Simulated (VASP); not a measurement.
# Ti4RuC (Amm2) in VASP: single point with PBE

Aim: the single point of Ti4RuC with PBE.

All numbers are computed with VASP 6.6.1; they aren't measurements. Logs are shortened: lines on timing, memory, paths and dates and some standing lists are left out, and cuts for length are marked.

### Step 1. The cell of the first run

Symmetry: Amm2, No. 38, orthorhombic system. Conventional cell: a = 4.477 Å, b = 6.749 Å, c = 5.819 Å, α = 90.00°, β = 90.00°, γ = 90.00°. Within 3.0 Å of Ti (site symmetry m) lie 2 C at 2.23 Å and 6 Ti at 2.72 to 2.91 Å. Ti (site symmetry m) has 1 Ru at 2.23 Å and 5 Ti at 2.29 to 2.73 Å and 2 C at 2.51 Å within 2.9 Å. Within 2.9 Å of Ru (site symmetry mm2) lie 2 Ti at 2.23 Å. C (site symmetry mm2) has 8 Ti at 2.23 to 2.51 Å within 2.9 Å.

The cell was generated, and may not be a known phase.

### Step 2. Single point, PBE

Contents of INCAR:

```
  PREC = Accurate
  ENCUT = 600
  EDIFF = 1E-6
  ISMEAR = 0
  SIGMA = 0.2
  LREAL = False
  LASPH = True
  NELM = 120
  ALGO = Normal
  ISIF = 2
  LWAVE = False
  LCHARG = True
  GGA = PE
  LELF = True
  LVHAR = True
  NBANDS = 42
  GGA_COMPAT = False
```

Contents of KPOINTS:

```
Automatic mesh
0
Gamma
  3 4 4
```

Contents of POSCAR:

```
Ti4RuC
1.0
    4.4770113207      0.0000000000      0.0000000000
    0.0000000000      3.3744204055      2.9095400853
    0.0000000000     -3.3744204055      2.9095400853
Ti Ru C
4 1 1
Direct
    0.5000000000      0.3501683968     -0.1495338830
    0.5000000000     -0.1495338830      0.3501683968
    0.0000000000      0.6798842212      0.0195943265
    0.0000000000      0.0195943265      0.6798842212
    0.0000000000      0.3494752366      0.3494752366
    0.5000000000      0.8495818319      0.8495818319
```

Potentials or basis: VASP PAW PBE potentials, release 64 (Ti_sv, Ru_pv, C).

Started as:

```bash
cat potpaw_PBE.64/Ti_sv/POTCAR potpaw_PBE.64/Ru_pv/POTCAR potpaw_PBE.64/C/POTCAR > POTCAR
mpirun -np 1 vasp_std > vasp.out
```

OUTCAR:

```text
PREC = Accurate
   ENCUT = 600
   EDIFF = 1E-6
   ISMEAR = 0
   LREAL = False
   LASPH = True
   NELM = 120
   ISIF = 2
   GGA = PE

 ion  position               nearest neighbor table
   1  0.500  0.350  0.850-   6 2.23   6 2.23   3 2.72   3 2.72   4 2.73   4 2.73   2 2.91   2 2.91

   2  0.500  0.850  0.350-   6 2.23   6 2.23   4 2.72   4 2.72   3 2.73   3 2.73   1 2.91   1 2.91

   3  0.000  0.680  0.020-   5 2.23   4 2.29   1 2.72   1 2.72   2 2.73   2 2.73   5 3.13   5 3.13

   4  0.000  0.020  0.680-   5 2.23   3 2.29   2 2.72   2 2.72   1 2.73   1 2.73   5 3.13   5 3.13

   5  0.000  0.349  0.349-   3 2.23   4 2.23   4 3.13   3 3.13   4 3.13   3 3.13
   6  0.500  0.850  0.850-   1 2.23   2 2.23   1 2.23   2 2.23

  LATTYP: Found a base centered orthorhombic cell.
 ALAT       =     5.8190801706
 B/A-ratio  =     1.1597779397
 C/A-ratio  =     0.7693675271

  Lattice vectors:

 A1 = (   0.0000000000,   3.3744204055,   2.9095400853)
 A2 = (   0.0000000000,  -3.3744204055,   2.9095400853)
 A3 = (   4.4770113207,   0.0000000000,   0.0000000000)

Analysis of symmetry for initial positions (statically):
=====================================================================
 Subroutine PRICEL returns:
 Original cell was already a primitive cell.

 Routine SETGRP: Setting up the symmetry group for a
 base centered orthorhombic supercell.

 Subroutine GETGRP returns: Found  4 space group operations
 (whereof  4 operations were pure point group operations)
 out of a pool of  8 trial point group operations.

The static configuration has the point symmetry C_2v.

Analysis of symmetry for dynamics (positions and initial velocities):
=====================================================================
 Subroutine PRICEL returns:
 Original cell was already a primitive cell.

 Routine SETGRP: Setting up the symmetry group for a
 base centered orthorhombic supercell.

 Subroutine GETGRP returns: Found  4 space group operations
 (whereof  4 operations were pure point group operations)
 out of a pool of  8 trial point group operations.

The dynamic configuration has the point symmetry C_2v.

 Subroutine INISYM returns: Found  4 space group operations
 (whereof  4 operations are pure point group operations),
 and found     1 'primitive' translations

----------------------------------------------------------------------------------------

                                     Primitive cell

  volume of cell :      87.9107

  direct lattice vectors                    reciprocal lattice vectors
     4.477011321  0.000000000  0.000000000     0.223363295  0.000000000  0.000000000
     0.000000000  3.374420405  2.909540085     0.000000000  0.148173594  0.171848466
     0.000000000 -3.374420405  2.909540085     0.000000000 -0.148173594  0.171848466

  length of vectors
     4.477011321  4.455573653  4.455573653     0.223363295  0.226908152  0.226908152

  position of ions in fractional coordinates (direct lattice)
     0.500000000  0.350168397  0.850466117
     0.500000000  0.850466117  0.350168397
     0.000000000  0.679884221  0.019594326
     0.000000000  0.019594326  0.679884221
     0.000000000  0.349475237  0.349475237
     0.500000000  0.849581832  0.849581832

  ion indices of the primitive-cell ions
   primitive index   ion index
                 1           1
                 2           2
                 3           3
                 4           4
                 5           5
                 6           6

----------------------------------------------------------------------------------------

 KPOINTS: Automatic mesh

Automatic generation of k-mesh.
 Grid dimensions read from file:
 generate k-points for:    3    4    4

 Generating k-lattice:

  Cartesian coordinates                     Fractional coordinates (reciprocal lattice)
     0.074454432  0.000000000  0.000000000     0.333333333  0.000000000  0.000000000
     0.000000000  0.037043399  0.042962116     0.000000000  0.250000000  0.000000000
     0.000000000 -0.037043399  0.042962116     0.000000000  0.000000000  0.250000000

  Length of vectors
     0.074454432  0.056727038  0.056727038

  Shift w.r.t. Gamma in fractional coordinates (k-lattice)
     0.000000000  0.000000000  0.000000000

 Subroutine IBZKPT returns following result:
 ===========================================

 Found     14 irreducible k-points:

 Following reciprocal coordinates:
            Coordinates               Weight
  0.000000  0.000000  0.000000      1.000000
  0.333333  0.000000  0.000000      2.000000
  0.000000  0.250000  0.000000      4.000000
  0.333333  0.250000  0.000000      8.000000
  0.000000  0.500000  0.000000      2.000000
  0.333333  0.500000  0.000000      4.000000
  0.000000  0.250000  0.250000      2.000000
  0.333333  0.250000  0.250000      4.000000
  0.000000  0.500000  0.250000      4.000000
  0.333333  0.500000  0.250000      8.000000
  0.000000 -0.250000  0.250000      2.000000
  0.333333 -0.250000  0.250000      4.000000
  0.000000  0.500000  0.500000      1.000000
  0.333333  0.500000  0.500000      2.000000
   k-points           NKPTS =     14   k-points in BZ     NKDIM =     14   number of bands    NBANDS=     42
   number of dos      NEDOS =    301   number of ions     NIONS =      6
   total plane-waves  NPLWV =  46656
   dimension x,y,z NGX =    36 NGY =   36 NGZ =   36
   dimension x,y,z NGXF=    72 NGYF=   72 NGZF=   72
   ions per type =               4   1   1
   NGX,Y,Z   is equivalent  to a cutoff of  13.37, 13.43, 13.43 a.u.
   NGXF,Y,Z  is equivalent  to a cutoff of  26.74, 26.86, 26.86 a.u.
 SYSTEM =  unknown system
   PREC   = accura    normal or accurate (medium, high low for compatibility)
   ISTART =      0    job   : 0-new  1-cont  2-samecut
   ICHARG =      2    charge: 1-file 2-atom 10-const
   ISPIN  =      1    spin polarized calculation?
   LNONCOLLINEAR =      F non collinear calculations
   LSORBIT =      F    spin-orbit coupling
   LASPH  =      T    aspherical Exc in radial PAW
   ENCUT  =  600.0 eV  44.10 Ry    6.64 a.u.   8.94  8.90  8.90*2*pi/ulx,y,z
   NELM   =    120;   NELMIN=  2; NELMDL= -5     # of ELM steps
   EDIFF  = 0.1E-05   stopping-criterion for ELM
   LREAL  =      F    real-space projection
   EDIFFG = 0.1E-04   stopping-criterion for IOM
   NSW    =      0    number of steps for IOM
   IBRION =     -1    ionic relax: 0-MD 1-quasi-New 2-CG
   NFREE  =      0    steps in history (QN), initial steepest desc. (CG)
   ISIF   =      2    stress and relaxation
   ISYM   =      2    0-nonsym 1-usesym 2-fastsym
   POTIM  = 0.5000    time-step for ionic-motion
   TEBEG  =    0.0;   TEEND  =   0.0 temperature during run
   PSTRESS=    0.0 pullay stress
   NELECT =      66.0000    total number of electrons
   NUPDOWN=      -1.0000    fix difference up-down
   EMIN   =  10.00;   EMAX   =-10.00  energy-range for DOS
   EFERMI =   0.00;   METHOD = LEGACY
   ISMEAR =     0;   SIGMA  =   0.20  broadening in eV -4-tet -1-fermi 0-gaus
   EFERMI_NEDOS =   21; number of points for ismear=-14 and -15
   IALGO  =     38    algorithm
   IMIX   =      4    mixing-type and parameters
     AMIX     =   0.40;   BMIX     =  1.00
     AMIX_MAG =   1.60;   BMIX_MAG =  1.00
  volume/ion in A,a.u.               =      14.65        98.88
  Fermi-wavevector in a.u.,A,eV,Ry     =   1.487906  2.811735 30.121462  2.213865
  Thomas-Fermi vector in A             =   2.601008
   LORBIT       =      0    0 simple, 1 ext, 2 COOP (PROOUT), +10 PAW based schemes
   GGA     = PE    functional components
   LHFCALC =     F    Hartree Fock is set to
   AEXX    =    0.0000 exact exchange contribution
   IVDW    =     0    specifies the selected vdW correction
   LEPSILON=     F    determine dielectric tensor
   LRPA    =     F    only Hartree local field effects (RPA)
 non-spin polarized calculation
 Gauss-broadening in eV      SIGMA  =   0.20
  energy-cutoff  :      600.00
  volume of cell :       87.91
 maximum number of plane-waves:      2946
 NGX is ok and might be reduce to    36

 number of electron      65.9999991 magnetization

 Free energy of the ion-electron system (eV)
  ---------------------------------------------------
  ext. energy  EPLUGINS =         0.00000000
  ---------------------------------------------------
  free energy    TOTEN  =       -49.56072000 eV

  energy without entropy =      -49.42043535  energy(sigma->0) =      -49.49057768

 E-fermi :   8.9453     XC(G=0): -12.0172

 val. band max:        8.9283958063   @ k =   0.0000  -0.2500   0.2500
 cond. band min:       8.9554128854   @ k =   0.3333   0.2500   0.0000
 fundamental gap:      0.0270170790
 Fermi energy:         8.9453370889

 k-point     1 :       0.0000    0.0000    0.0000
  band No.  band energies     occupation
      1     -47.9177      2.00000
      2     -47.8316      2.00000
      3     -47.6877      2.00000
      4     -47.4730      2.00000
      5     -34.0660      2.00000
      6     -33.3991      2.00000
[... 34 lines left out ...]
     41      11.1545      0.00000
     42      11.2125      0.00000

 k-point     2 :       0.3333    0.0000    0.0000
  band No.  band energies     occupation
      1     -47.8910      2.00000
      2     -47.8315      2.00000
      3     -47.7154      2.00000
      4     -47.4728      2.00000
      5     -34.0659      2.00000
      6     -33.3995      2.00000
[... 34 lines left out ...]
     41      11.0967      0.00000
     42      11.7882      0.00000

 k-point     3 :       0.0000    0.2500    0.0000
  band No.  band energies     occupation
      1     -47.9048      2.00000
      2     -47.8421      2.00000
      3     -47.6954      2.00000
      4     -47.4678      2.00000
      5     -34.0696      2.00000
      6     -33.3989      2.00000
[... 34 lines left out ...]
     41      11.2901      0.00000
     42      11.3308      0.00000

 k-point     4 :       0.3333    0.2500    0.0000
  band No.  band energies     occupation
      1     -47.8820      2.00000
      2     -47.8395      2.00000
      3     -47.7179      2.00000
      4     -47.4714      2.00000
      5     -34.0695      2.00000
      6     -33.3995      2.00000
[... 394 lines left out ...]
     41      11.1883      0.00000
     42      11.3565      0.00000

 k-point    13 :       0.0000    0.5000    0.5000
  band No.  band energies     occupation
      1     -47.8911      2.00000
      2     -47.8381      2.00000
      3     -47.7079      2.00000
      4     -47.4744      2.00000
      5     -34.0624      2.00000
      6     -33.3983      2.00000
[... 34 lines left out ...]
     41      10.9865      0.00000
     42      11.6252      0.00000

 k-point    14 :       0.3333    0.5000    0.5000
  band No.  band energies     occupation
      1     -47.8779      2.00000
      2     -47.8379      2.00000
      3     -47.7077      2.00000
      4     -47.4886      2.00000
      5     -34.0626      2.00000
      6     -33.3995      2.00000
[... 34 lines left out ...]
     41      11.0602      0.00000
     42      11.0860      0.00000

------------------------ aborting loop because EDIFF is reached ----------------------------------------

  FORCE on cell =-STRESS in cart. coord.  units (eV):
  Direction    XX          YY          ZZ          XY          YZ          ZX
  --------------------------------------------------------------------------------------
  -------------------------------------------------------------------------------------
  Total       -0.3627332      0.3232908     -0.2341518      0.0000000      0.0000000      0.0000000
  in kB       -6.6108322      5.8919926     -4.2674298      0.0000000      0.0000000      0.0000000
  external PRESSURE =      -1.6620898 kB  Pullay stress =       0.0000000 kB

 VOLUME and BASIS-vectors are now :
 -----------------------------------------------------------------------------
  energy-cutoff  :      600.00
  volume of cell :       87.91
      direct lattice vectors                 reciprocal lattice vectors
     4.477011321  0.000000000  0.000000000     0.223363295  0.000000000  0.000000000
     0.000000000  3.374420405  2.909540085     0.000000000  0.148173594  0.171848466
     0.000000000 -3.374420405  2.909540085     0.000000000 -0.148173594  0.171848466

 POSITION                                       TOTAL-FORCE (eV/Angst)
 -----------------------------------------------------------------------------------
      2.23851     -1.68821      3.49329         0.000000     -0.008951     -0.021455
      2.23851      1.68821      3.49329         0.000000      0.008951     -0.021455
      0.00000      2.22810      2.03516         0.000000      0.025639      0.008997
      0.00000     -2.22810      2.03516         0.000000     -0.025639      0.008997
      0.00000      0.00000      2.03362         0.000000     -0.000000      0.010138
      2.23851      0.00000      4.94378         0.000000     -0.000000      0.014778
 -----------------------------------------------------------------------------------
    total drift:                                0.000000     -0.000000      0.000413

  FREE ENERGIE OF THE ION-ELECTRON SYSTEM (eV)
  ---------------------------------------------------
  free  energy   TOTEN  =       -49.5607199985 eV

  energy  without entropy=      -49.4204353522  energy(sigma->0) =      -49.49057768
```

Wall time 64 s (1 thread of Intel Xeon 8481C, shared host); peak memory 0.23 GiB.

What came out:

```yaml
Free_energy: -49.5607 eV
Pressure: -0.2 GPa
Largest_force: 0.027 eV/Å
Band_gap_on_the_k_mesh: zero (bands 33 and 34 overlap by 0.76 eV)
```

Forces in eV/Å, atoms in the order of the input:
```
Ti   0.000 -0.009 -0.021
Ti   0.000  0.009 -0.021
Ti   0.000  0.026  0.009
Ti   0.000 -0.026  0.009
Ru   0.000  0.000  0.010
C    0.000  0.000  0.015
```

Caveat: the k points lie up to 0.47 Å⁻¹ apart, too coarse for converged energies and pressures of a metal.

The gap in the log of VASP goes by the Fermi energy; the results here count the filled bands.